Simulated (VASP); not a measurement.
## Fe: relaxation of cell and atoms with PBEsol

Fe:

```
Fe
1.0
     0.00000    1.70329    1.70329
     1.70329    0.00000    1.70329
     1.70329    1.70329    0.00000
Fe
1
Direct
  0.50000 0.50000 0.50000
```

This isn't the form of Fe at room conditions, which is bcc.

* Program: VASP 6.6.1
* Task: relaxation of cell and atoms
* Functional: PBEsol
* Potentials or basis: VASP PAW PBE potentials, release 64 (Fe)
* Cutoff: 600 eV
* k mesh: 8 × 8 × 8
* Occupations: gaussian, width 0.1 eV
* Spin: no spin polarisation
* Dipole correction: no
* Further INCAR settings: ALGO = Fast; EDIFF = 1e-06; IBRION = 2; EDIFFG = -0.04; NSW = 90; ISIF = 3

The relaxed volume is 9.84 Å³/atom, the relaxed cell is a = 2.405 Å, b = 2.405 Å, c = 2.405 Å, α = 60.00°, β = 60.00°, γ = 60.00° and the space group after relaxing (to 0.1 Å) is Fm-3m (No. 225). The energy gained by relaxing is 0.2 meV/atom. The ionic steps are 3 and the pressure after relaxing is 0.1 GPa. The band gap on the k mesh is zero (bands 4 and 5 overlap by 1.89 eV).

The path:
```tsv
step	energy change (eV)	largest force (eV/Å)	pressure (GPa)	volume (Å³)
1	0.0000	0.0000	-1.15	9.88
2	0.0002	0.0000	2.08	9.78
3	-0.0002	0.0000	0.15	9.84
```

Final structure:
```xyz
1
Lattice="0.0000 1.7009 1.7009 1.7009 0.0000 1.7009 1.7009 1.7009 0.0000" Properties=species:S:1:pos:R:3 pbc="T T T"
Fe    1.7009    1.7009    1.7009
```

Levels at points of the mesh, in eV from the Fermi level:
| k point | band 1 | band 2 | band 3 | band 4 | band 5 | band 6 | band 7 | band 8 |
| --- | --- | --- | --- | --- | --- | --- | --- | --- |
| (0.00, 0.00, 0.00) | -9.04 | -1.65 | -1.65 | -1.65 | 0.01 | 0.01 | 23.71 | 29.46 |
| (0.50, 0.00, 0.00) | -5.02 | -1.75 | -1.75 | 0.23 | 1.15 | 1.15 | 8.79 | 22.25 |
| (0.50, 0.50, 0.00) | -5.17 | -4.38 | 1.11 | 1.44 | 1.44 | 3.40 | 12.25 | 16.70 |

It took 18 s on 1 thread of AMD EPYC 7R13 (shared host), peak memory 0.1 GiB.

Caveat: the k points lie up to 0.40 Å⁻¹ apart in the final cell, too coarse for converged energies and pressures of a metal; the PAW data sets were made with another functional, which shifts forces and pressure a little; the run has no spin polarisation. Spin polarisation is off, so any magnetic state and its effect on volume and gap are missing.
